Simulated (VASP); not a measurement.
# CoSi2 in VASP: notebook

Runs on CoSi2. Level: PBE+D3(BJ). Tasks: single point.

Program: VASP 6.6.1. These are calculated values, not measurements. Logs are shortened: lines on timing, memory, paths and dates and some standing lists are left out, and cuts for length are marked.

## Step 1: The cell of the first run

The cell holds a slab with vacuum, 24 atoms: a = 7.501 Å, b = 7.501 Å, c = 20.594 Å, α = 90.00°, β = 90.00°, γ = 120.00°.

## Step 2: Single point, PBE+D3(BJ)

The input, INCAR:

```
SYSTEM = CoSi2
PREC = Accurate
ENCUT = 520
EDIFF = 1E-6
ISMEAR = 0
SIGMA = 0.1
LREAL = Auto
LASPH = .TRUE.
NELM = 80
ALGO = Normal
ISIF = 2
LWAVE = .FALSE.
LCHARG = .FALSE.
LDIPOL = .TRUE.
IDIPOL = 3
DIPOL = 0.5 0.5 0.500
GGA = PE
IVDW = 12
NBANDS = 86
```

The input, KPOINTS:

```
regular mesh
0
G
  3 3 1
  0 0 0
```

The input, POSCAR:

```
CoSi2
1.0
    7.5013146836      0.0000000000      0.0000000000
   -3.7506573418      6.4963290778      0.0000000000
    0.0000000000      0.0000000000     20.5935983437
Si Co
16 8
Direct
    0.5000000000      0.5000000000      0.3884702356
    0.5000000000      0.0000000000      0.3884702356
    0.0000000000      0.5000000000      0.3884702356
    0.0000000000      0.0000000000      0.3884702356
    0.6666666667      0.3333333333      0.4628234119
    0.6666666667      0.8333333333      0.4628234119
    0.1666666667      0.3333333333      0.4628234119
    0.1666666667      0.8333333333      0.4628234119
    0.8333333333      0.6666666667      0.5355748394
    0.8333333333      0.1666666667      0.5355748394
    0.3333333333      0.6666666667      0.5355748394
    0.3333333333      0.1666666667      0.5355748394
    0.0000000000      0.5000000000      0.6100579954
    0.0000000000      0.0000000000      0.6100579954
    0.5000000000      0.5000000000      0.6100579954
    0.5000000000      0.0000000000      0.6100579954
    0.3333333333      0.1666666667      0.4256468237
    0.3333333333      0.6666666667      0.4256468237
    0.8333333333      0.1666666667      0.4256468237
    0.8333333333      0.6666666667      0.4256468237
    0.6666666667      0.3333333333      0.5759631749
    0.6666666667      0.8333333333      0.5759631749
    0.1666666667      0.3333333333      0.5759631749
    0.1666666667      0.8333333333      0.5759631749
```

Potentials or basis: VASP PAW PBE potentials, release 64 (Si, Co).

Run with:

```console
cat potpaw_PBE.64/Si/POTCAR potpaw_PBE.64/Co/POTCAR > POTCAR
mpirun -np 1 vasp_std > vasp.out
```

OUTCAR:

```text
SYSTEM = CoSi2
   PREC = Accurate
   ENCUT = 520
   EDIFF = 1E-6
   ISMEAR = 0
   LREAL = Auto
   LASPH = .TRUE.
   NELM = 80
   ISIF = 2
   GGA = PE
   IVDW = 12
 IVDW          = 12

 ion  position               nearest neighbor table
   1  0.500  0.500  0.388-  20 2.30  17 2.30  18 2.30   7 2.65   6 2.65   5 2.65
   2  0.500  0.000  0.388-  19 2.30  18 2.30  17 2.30   8 2.65   5 2.65   6 2.65
   3  0.000  0.500  0.388-  18 2.30  19 2.30  20 2.30   5 2.65   8 2.65   7 2.65
   4  0.000  0.000  0.388-  17 2.30  20 2.30  19 2.30   6 2.65   7 2.65   8 2.65
   5  0.667  0.333  0.463-  19 2.30  17 2.30  20 2.30  21 2.33  10 2.63  12 2.63   9 2.63   3 2.65
                             2 2.65   1 2.65
   6  0.667  0.833  0.463-  20 2.30  18 2.30  19 2.30  22 2.33   9 2.63  11 2.63  10 2.63   4 2.65
                             1 2.65   2 2.65
   7  0.167  0.333  0.463-  17 2.30  19 2.30  18 2.30  23 2.33  12 2.63  10 2.63  11 2.63   1 2.65
                             4 2.65   3 2.65
   8  0.167  0.833  0.463-  18 2.30  20 2.30  17 2.30  24 2.33  11 2.63   9 2.63  12 2.63   2 2.65
                             3 2.65   4 2.65
   9  0.833  0.667  0.536-  20 2.26  22 2.32  24 2.32  21 2.32   6 2.63   8 2.63   5 2.63  15 2.65
                            14 2.65  13 2.65
  10  0.833  0.167  0.536-  19 2.26  21 2.32  23 2.32  22 2.32   5 2.63   7 2.63   6 2.63  16 2.65
                            13 2.65  14 2.65
  11  0.333  0.667  0.536-  18 2.26  24 2.32  22 2.32  23 2.32   8 2.63   6 2.63   7 2.63  13 2.65
                            16 2.65  15 2.65
  12  0.333  0.167  0.536-  17 2.26  23 2.32  21 2.32  24 2.32   7 2.63   5 2.63   8 2.63  14 2.65
                            15 2.65  16 2.65
  13  0.000  0.500  0.610-  21 2.28  24 2.28  23 2.28  11 2.65  10 2.65   9 2.65
  14  0.000  0.000  0.610-  22 2.28  23 2.28  24 2.28  12 2.65   9 2.65  10 2.65
  15  0.500  0.500  0.610-  23 2.28  22 2.28  21 2.28   9 2.65  12 2.65  11 2.65
  16  0.500  0.000  0.610-  24 2.28  21 2.28  22 2.28  10 2.65  11 2.65  12 2.65
  17  0.333  0.167  0.426-  12 2.26   4 2.30   1 2.30   7 2.30   2 2.30   5 2.30   8 2.30
  18  0.333  0.667  0.426-  11 2.26   3 2.30   2 2.30   8 2.30   1 2.30   6 2.30   7 2.30
  19  0.833  0.167  0.426-  10 2.26   2 2.30   3 2.30   5 2.30   4 2.30   7 2.30   6 2.30
  20  0.833  0.667  0.426-   9 2.26   1 2.30   4 2.30   6 2.30   3 2.30   8 2.30   5 2.30
  21  0.667  0.333  0.576-  13 2.28  16 2.28  15 2.28  10 2.32  12 2.32   9 2.32   5 2.33
  22  0.667  0.833  0.576-  14 2.28  15 2.28  16 2.28   9 2.32  11 2.32  10 2.32   6 2.33
  23  0.167  0.333  0.576-  15 2.28  14 2.28  13 2.28  12 2.32  10 2.32  11 2.32   7 2.33
  24  0.167  0.833  0.576-  16 2.28  13 2.28  14 2.28  11 2.32   9 2.32  12 2.32   8 2.33

  LATTYP: Found a hexagonal cell.
 ALAT       =     7.5013146836
 C/A-ratio  =     2.7453318801

  Lattice vectors:

 A1 = (   7.5013146836,   0.0000000000,   0.0000000000)
 A2 = (  -3.7506573418,   6.4963290778,   0.0000000000)
 A3 = (   0.0000000000,   0.0000000000,  20.5935983437)

Analysis of symmetry for initial positions (statically):
=====================================================================
 Subroutine PRICEL returns following result:

  LATTYP: Found a hexagonal cell.
 ALAT       =     3.7506573418
 C/A-ratio  =     5.4906637602

  Lattice vectors:

 A1 = (   3.7506573418,   0.0000000000,   0.0000000000)
 A2 = (  -1.8753286709,   3.2481645389,   0.0000000000)
 A3 = (   0.0000000000,   0.0000000000,  20.5935983437)

   4 primitive cells build up your supercell.

 Routine SETGRP: Setting up the symmetry group for a
 hexagonal supercell.

 Subroutine GETGRP returns: Found  6 space group operations
 (whereof  6 operations were pure point group operations)
 out of a pool of 24 trial point group operations.

The static configuration has the point symmetry C_3v.

Analysis of symmetry for dynamics (positions and initial velocities):
=====================================================================
 Subroutine PRICEL returns following result:

[... 48 lines left out ...]
 non-spin polarized calculation
 Gauss-broadening in eV      SIGMA  =   0.10
  energy-cutoff  :      520.00
  volume of cell :     1003.55
 maximum number of plane-waves:     27036
 NGX is ok and might be reduce to    56
   NGX = 27   NGY = 27   NGZ = 77

 dipolmoment           0.000000      0.000000     -0.010663 electrons x Angstroem

 number of electron     136.0000001 magnetization

 dipolmoment           0.000000      0.000000      0.030091 electrons x Angstroem

 Free energy of the ion-electron system (eV)
  ---------------------------------------------------
  ext. energy  EPLUGINS =         0.00000000
  ---------------------------------------------------
  free energy    TOTEN  =      -145.65033815 eV

  energy without entropy =     -145.60399243  energy(sigma->0) =     -145.62716529

 E-fermi :  -0.3810     XC(G=0):  -4.4779

 val. band max:       -0.5607898537   @ k =   0.3333  -0.0000   0.0000
 cond. band min:      -0.3767115125   @ k =   0.3333   0.3333   0.0000
 fundamental gap:      0.1840783412
 Fermi energy:        -0.3810137868

 k-point     1 :       0.0000    0.0000    0.0000
  band No.  band energies     occupation
      1     -12.9460      2.00000
      2     -10.9036      2.00000
      3     -10.0056      2.00000
      4     -10.0056      2.00000
      5     -10.0056      2.00000
      6      -9.4691      2.00000
[... 72 lines left out ...]
     79       1.8020      0.00000
     80       1.8020      0.00000

 k-point     2 :       0.3333   -0.0000    0.0000
  band No.  band energies     occupation
      1     -12.5695      2.00000
      2     -11.4720      2.00000
      3     -10.5290      2.00000
      4     -10.4355      2.00000
      5     -10.4355      2.00000
      6      -9.4754      2.00000
[... 72 lines left out ...]
     79       1.6949      0.00000
     80       1.8860      0.00000

 k-point     3 :       0.3333    0.3333    0.0000
  band No.  band energies     occupation
      1     -11.8315      2.00000
      2     -11.8315      2.00000
      3     -11.8315      2.00000
      4      -9.8110      2.00000
      5      -9.8110      2.00000
      6      -9.8110      2.00000
[... 72 lines left out ...]
     79       2.3182      0.00000
     80       2.3182      0.00000
 [bands above 80 left out]

------------------------ aborting loop because EDIFF is reached ----------------------------------------

 vacuum level on the upper side and lower side of the slab       (xc-potential included)        -0.050        -0.155

 Edisp (eV)   -7.14395

 E8    (eV) :    -3.1630

  FORCE on cell =-STRESS in cart. coord.  units (eV):
  Direction    XX          YY          ZZ          XY          YZ          ZX
  --------------------------------------------------------------------------------------
  -------------------------------------------------------------------------------------
  Total      -9.11311    -9.11311     0.15310     0.00000     0.00000    -0.00000
  in kB     -14.54921   -14.54921     0.24443     0.00000     0.00000    -0.00000
  external pressure =       -9.62 kB  Pullay stress =        0.00 kB

 VOLUME and BASIS-vectors are now :
 -----------------------------------------------------------------------------
  energy-cutoff  :      520.00
  volume of cell :     1003.55
      direct lattice vectors                 reciprocal lattice vectors
     7.501314684  0.000000000  0.000000000     0.133309965  0.076966544  0.000000000
    -3.750657342  6.496329078  0.000000000     0.000000000  0.153933089  0.000000000
     0.000000000  0.000000000 20.593598344     0.000000000  0.000000000  0.048558779

 POSITION                                       TOTAL-FORCE (eV/Angst)
 -----------------------------------------------------------------------------------
      1.87533      3.24816      8.00000         0.000000      0.000000      0.305474
      3.75066      0.00000      8.00000         0.000000     -0.000000      0.305474
     -1.87533      3.24816      8.00000        -0.000000      0.000000      0.305474
      0.00000      0.00000      8.00000         0.000000     -0.000000      0.305474
      3.75066      2.16544      9.53120        -0.000000      0.000000      0.363514
      1.87533      5.41361      9.53120        -0.000000      0.000000      0.363514
[... 16 lines left out ...]
      0.00000      2.16544     11.86115        -0.000000      0.000000     -0.005642
     -1.87533      5.41361     11.86115        -0.000000      0.000000     -0.005642
 -----------------------------------------------------------------------------------
    total drift:                               -0.000000      0.000000     -0.000838

  FREE ENERGIE OF THE ION-ELECTRON SYSTEM (eV)
  ---------------------------------------------------
  free  energy   TOTEN  =      -152.7942874967 eV

  energy  without entropy=     -152.7479417837  energy(sigma->0) =     -152.77111464

 vacuum level on the upper side and lower side of the slab         4.591         4.485
```

It took 22 min on 1 thread of Intel Xeon Platinum 8488C (Sapphire Rapids), shared host; peak memory 0.97 GiB.

What came out:

```
Free energy                : -152.7943 eV
Largest force              : 0.679 eV/Å
Dispersion energy per atom : -0.298 eV
```

Forces on the atoms (eV/Å):
```
Si   0.000  0.000  0.305
Si   0.000  0.000  0.305
Si   0.000  0.000  0.305
Si   0.000  0.000  0.305
Si   0.000  0.000  0.364
Si   0.000  0.000  0.364
Si   0.000  0.000  0.364
Si   0.000  0.000  0.364
Si   0.000  0.000  0.019
Si   0.000  0.000  0.019
Si   0.000  0.000  0.019
Si   0.000  0.000  0.019
Si   0.000  0.000 -0.003
Si   0.000  0.000 -0.003
Si   0.000  0.000 -0.003
Si   0.000  0.000 -0.003
Co   0.000  0.000 -0.679
Co   0.000  0.000 -0.679
Co   0.000  0.000 -0.679
Co   0.000  0.000 -0.679
Co   0.000  0.000 -0.006
Co   0.000  0.000 -0.006
Co   0.000  0.000 -0.006
Co   0.000  0.000 -0.006
```

Levels at points of the mesh, in eV from the Fermi level:
```
           k point  band 66  band 67  band 68  band 69  band 70  band 71
(0.00, 0.00, 0.00)    -0.34    -0.34    -0.34     0.96     0.96     1.00
```

Caveat: the run has no spin polarisation. Spin polarisation is off, so any magnetic state and its effect on volume and gap are missing.

## Step 3: Single point, PBE+D3(BJ)

INCAR is that of step 2.

KPOINTS is that of step 2.

The input, POSCAR:

```
CoSi2
1.0
    7.5013146836      0.0000000000      0.0000000000
   -3.7506573418      6.4963290778      0.0000000000
    0.0000000000      0.0000000000     20.5935983437
Si Co
16 8
Direct
    0.5000000000      0.5000000000      0.3884702356
    0.5000000000      0.0000000000      0.3884702356
    0.0000000000      0.5000000000      0.3884702356
    0.0000000000      0.0000000000      0.3884702356
    0.6666666667      0.3333333333      0.4628234119
    0.6666666667      0.8333333333      0.4628234119
    0.1666666667      0.3333333333      0.4628234119
    0.1666666667      0.8333333333      0.4628234119
    0.8333333333      0.6666666667      0.5355749039
    0.8333333333      0.1666666667      0.5355749039
    0.3333333333      0.6666666667      0.5355749039
    0.3333333333      0.1666666667      0.5355749039
    0.0000000000      0.5000000000      0.6100581670
    0.0000000000      0.0000000000      0.6100581670
    0.5000000000      0.5000000000      0.6100581670
    0.5000000000      0.0000000000      0.6100581670
    0.3333333333      0.1666666667      0.4256468237
    0.3333333333      0.6666666667      0.4256468237
    0.8333333333      0.1666666667      0.4256468237
    0.8333333333      0.6666666667      0.4256468237
    0.6666666667      0.3333333333      0.5759632940
    0.6666666667      0.8333333333      0.5759632940
    0.1666666667      0.3333333333      0.5759632940
    0.1666666667      0.8333333333      0.5759632940
```

Potentials or basis: VASP PAW PBE potentials, release 64 (Si, Co).

Run with:

```console
cat potpaw_PBE.64/Si/POTCAR potpaw_PBE.64/Co/POTCAR > POTCAR
mpirun -np 1 vasp_std > vasp.out
```

Run time: 25 min. Hardware: 1 thread of Intel Xeon 8259CL, shared host; peak memory 0.99 GiB.

Results (log left out):

```
Free energy                : -152.7943 eV
Largest force              : 0.679 eV/Å
Dispersion energy per atom : -0.298 eV
```

Forces on the atoms (eV/Å):
```
Si   0.000  0.000  0.305
Si   0.000  0.000  0.305
Si   0.000  0.000  0.305
Si   0.000  0.000  0.305
Si   0.000  0.000  0.364
Si   0.000  0.000  0.364
Si   0.000  0.000  0.364
Si   0.000  0.000  0.364
Si   0.000  0.000  0.019
Si   0.000  0.000  0.019
Si   0.000  0.000  0.019
Si   0.000  0.000  0.019
Si   0.000  0.000 -0.003
Si   0.000  0.000 -0.003
Si   0.000  0.000 -0.003
Si   0.000  0.000 -0.003
Co   0.000  0.000 -0.679
Co   0.000  0.000 -0.679
Co   0.000  0.000 -0.679
Co   0.000  0.000 -0.679
Co   0.000  0.000 -0.006
Co   0.000  0.000 -0.006
Co   0.000  0.000 -0.006
Co   0.000  0.000 -0.006
```

Levels at points of the mesh, in eV from the Fermi level:
```tsv
k point	band 65	band 66	band 67	band 68	band 69	band 70	band 71	band 72
(0.00, 0.00, 0.00)	-0.88	-0.34	-0.34	-0.34	0.96	0.96	1.00	1.00
```

Caveat: the run has no spin polarisation. Spin polarisation is off, so any magnetic state and its effect on volume and gap are missing.

## Step 4: Single point, PBE+D3(BJ)

INCAR is that of step 3.

KPOINTS is that of step 3.

The input, POSCAR:

```
CoSi2
1.0
    7.5013146777      0.0000000000      0.0000000000
   -3.7506573389      6.4963290727      0.0000000000
    0.0000000000      0.0000000000     20.5935983401
Si Co
16 8
Direct
    0.5000000000      0.5000000000      0.3884702356
    0.5000000000      0.0000000000      0.3884702356
    0.0000000000      0.5000000000      0.3884702356
    0.0000000000      0.0000000000      0.3884702356
    0.6666666667      0.3333333333      0.4628234119
    0.6666666667      0.8333333333      0.4628234119
    0.1666666667      0.3333333333      0.4628234119
    0.1666666667      0.8333333333      0.4628234119
    0.8333333333      0.6666666667      0.5355749522
    0.8333333333      0.1666666667      0.5355749522
    0.3333333333      0.6666666667      0.5355749522
    0.3333333333      0.1666666667      0.5355749522
    0.0000000000      0.5000000000      0.6100581941
    0.0000000000      0.0000000000      0.6100581941
    0.5000000000      0.5000000000      0.6100581941
    0.5000000000      0.0000000000      0.6100581941
    0.3333333333      0.1666666667      0.4256468238
    0.3333333333      0.6666666667      0.4256468238
    0.8333333333      0.1666666667      0.4256468238
    0.8333333333      0.6666666667      0.4256468238
    0.6666666667      0.3333333333      0.5759633351
    0.6666666667      0.8333333333      0.5759633351
    0.1666666667      0.3333333333      0.5759633351
    0.1666666667      0.8333333333      0.5759633351
```

Run with:

```console
cat potpaw_PBE.64/Si/POTCAR potpaw_PBE.64/Co/POTCAR > POTCAR
mpirun -np 1 vasp_std > vasp.out
```

Wall time 8.3 min (1 thread of Intel Xeon 6975P-C (Granite Rapids), shared host); peak memory 0.96 GiB.

Results (log left out):

| Item | Value |
| --- | --- |
| Free energy | -152.7943 eV |
| Largest force | 0.679 eV/Å |
| Dispersion energy per atom | -0.298 eV |

Forces on the atoms (eV/Å):
```
Si   0.000  0.000  0.305
Si   0.000  0.000  0.305
Si   0.000  0.000  0.305
Si   0.000  0.000  0.305
Si   0.000  0.000  0.364
Si   0.000  0.000  0.364
Si   0.000  0.000  0.364
Si   0.000  0.000  0.364
Si   0.000  0.000  0.019
Si   0.000  0.000  0.019
Si   0.000  0.000  0.019
Si   0.000  0.000  0.019
Si   0.000  0.000 -0.003
Si   0.000  0.000 -0.003
Si   0.000  0.000 -0.003
Si   0.000  0.000 -0.003
Co   0.000  0.000 -0.679
Co   0.000  0.000 -0.679
Co   0.000  0.000 -0.679
Co   0.000  0.000 -0.679
Co   0.000  0.000 -0.006
Co   0.000  0.000 -0.006
Co   0.000  0.000 -0.006
Co   0.000  0.000 -0.006
```

Levels at points of the mesh, in eV from the Fermi level:
| k point | band 65 | band 66 | band 67 | band 68 | band 69 | band 70 | band 71 | band 72 |
| --- | --- | --- | --- | --- | --- | --- | --- | --- |
| (0.00, 0.00, 0.00) | -0.88 | -0.34 | -0.34 | -0.34 | 0.96 | 0.96 | 1.00 | 1.00 |

Caveat: the run has no spin polarisation. Spin polarisation is off, so any magnetic state and its effect on volume and gap are missing.

## Step 5: Single point, PBE+D3(BJ)

This run uses another cell than the first one.

The input, INCAR:

```
SYSTEM = CoSi2
ALGO = Normal
DIPOL = 0.5 0.5 0.456
EDIFF = 1E-6
ENCUT = 520
GGA = PE
IDIPOL = 3
ISIF = 2
ISMEAR = 0
IVDW = 12
LASPH = .True.
LCHARG = .False.
LDIPOL = .True.
LREAL = Auto
LWAVE = .False.
NBANDS = 86
NELM = 80
PREC = Accurate
SIGMA = 0.1
```

The input, KPOINTS:

```
k-points
0
Gamma
  3 3 1
  0 0 0
```

The input, POSCAR:

```
CoSi2
1.0
    7.5013146777      0.0000000000      0.0000000000
   -3.7506573389      6.4963290727      0.0000000000
    0.0000000000      0.0000000000     22.5935983401
Si Co
16 8
Direct
    0.5000000000      0.5000000000      0.3540825980
    0.5000000000      0.0000000000      0.3540825980
    0.0000000000      0.5000000000      0.3540825980
    0.0000000000      0.0000000000      0.3540825980
    0.6666666667      0.3333333333      0.4218539829
    0.6666666667      0.8333333333      0.4218539829
    0.1666666667      0.3333333333      0.4218539829
    0.1666666667      0.8333333333      0.4218539829
    0.8336478692      0.6667908759      0.4881822405
    0.8334740241      0.1666994262      0.4881060671
    0.3332903031      0.6667739775      0.4881880099
    0.3332292785      0.1663399206      0.4882027673
   -0.0003688739      0.4991214621      0.5562603224
   -0.0002151368      0.0005331352      0.5562077784
    0.4999964560      0.4998830245      0.5563237780
    0.5012844001      0.0006932305      0.5561199351
    0.3333333333      0.1666666667      0.3879682905
    0.3333333333      0.6666666667      0.3879682905
    0.8333333333      0.1666666667      0.3879682905
    0.8333333333      0.6666666667      0.3879682905
    0.6667098532      0.3334335637      0.5249383924
    0.6667276100      0.8331913540      0.5249911408
    0.1668427237      0.3333797419      0.5249623061
    0.1667022562      0.8332108517      0.5253491763
```

Run with:

```console
cat potpaw_PBE.64/Si/POTCAR potpaw_PBE.64/Co/POTCAR > POTCAR
mpirun -np 1 vasp_std > vasp.out
```

Run time: 21 min. Hardware: 1 thread of Intel Xeon 6975P-C (Granite Rapids), shared host; peak memory 1.1 GiB.

It converged, with:

| Quantity | Value |
| --- | --- |
| Free energy | -152.7893 eV |
| Largest force | 0.684 eV/Å |
| Dispersion energy per atom | -0.297 eV |

Forces in eV/Å, atoms in the order of the input:
```
Si   0.000  0.000  0.309
Si   0.001  0.001  0.308
Si   0.001 -0.001  0.308
Si   0.000  0.001  0.308
Si  -0.005  0.003  0.357
Si   0.001 -0.006  0.362
Si   0.007  0.003  0.358
Si   0.001 -0.001  0.390
Si  -0.001  0.001  0.025
Si  -0.002 -0.002  0.035
Si   0.002 -0.001  0.024
Si   0.000  0.003  0.021
Si   0.000  0.030 -0.023
Si   0.025 -0.023 -0.017
Si   0.001  0.004 -0.041
Si  -0.040 -0.029 -0.011
Co   0.000 -0.009 -0.667
Co  -0.006  0.004 -0.668
Co   0.000 -0.001 -0.684
Co   0.007  0.005 -0.669
Co  -0.001  0.004  0.006
Co   0.001 -0.002 -0.001
Co   0.001  0.003  0.005
Co   0.005  0.010 -0.036
```

Levels at points of the mesh, in eV from the Fermi level:
```
           k point  band 64  band 65  band 66  band 67  band 68  band 69  band 70  band 71  band 72  band 73
(0.00, 0.00, 0.00)    -0.87    -0.87    -0.35    -0.35    -0.35     0.96     0.96     1.00     1.00     1.00
```

Caveat: the run has no spin polarisation. Spin polarisation is off, so any magnetic state and its effect on volume and gap are missing.
